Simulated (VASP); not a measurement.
Crystal: KCl.

```xyz
2
Lattice="3.8070 0.0358 0.0358 0.0358 3.8070 0.0358 0.0358 0.0358 3.8070" Properties=species:S:1:pos:R:3 pbc="T T T"
K     0.0000    0.0000    0.0000
Cl    1.9393    1.9393    1.9393
```

This cell differs from its parent crystal: strain along [111] +2.9%.

Base run:

```yaml
Program: VASP 6.6.1
Functional: r2SCAN
Potentials_or_basis: VASP PAW PBE potentials, release 64 (K_sv, Cl)
Cutoff: 520 eV
k_mesh: 8 × 8 × 8
Occupations: gaussian, width 0.01 eV
Spin: no spin polarisation
```

Its results: band gap on the k mesh 5.67 eV (least direct gap 5.86 eV); pressure -0.6 GPa.

Question: The run is repeated on the same cell with these changes: functional from r2SCAN to PBE; occupations from gaussian, width 0.01 eV to fermi-dirac, width 0.02 eV. What comes out?

Answer: Band gap on the k mesh 4.91 eV (least direct gap 5.09 eV); pressure 0.5 GPa.

Caveats: the structure was generated, so it needn't be the stable form of KCl; the PAW data sets were made with another functional, which shifts forces and pressure a little (at least some runs).

A k mesh can miss the band edges.

Wall time of the runs with 2 atoms in the input: PBE single point, 33 s; r2SCAN single point, 2.3 min. They ran on one MPI rank of Intel Xeon Platinum 8259CL (Skylake/Cascade Lake). Launch command: `mpirun -np 1 vasp_std > vasp.out`. This isn't a like-for-like benchmark. The hosts were shared with other jobs, which can slow a run.
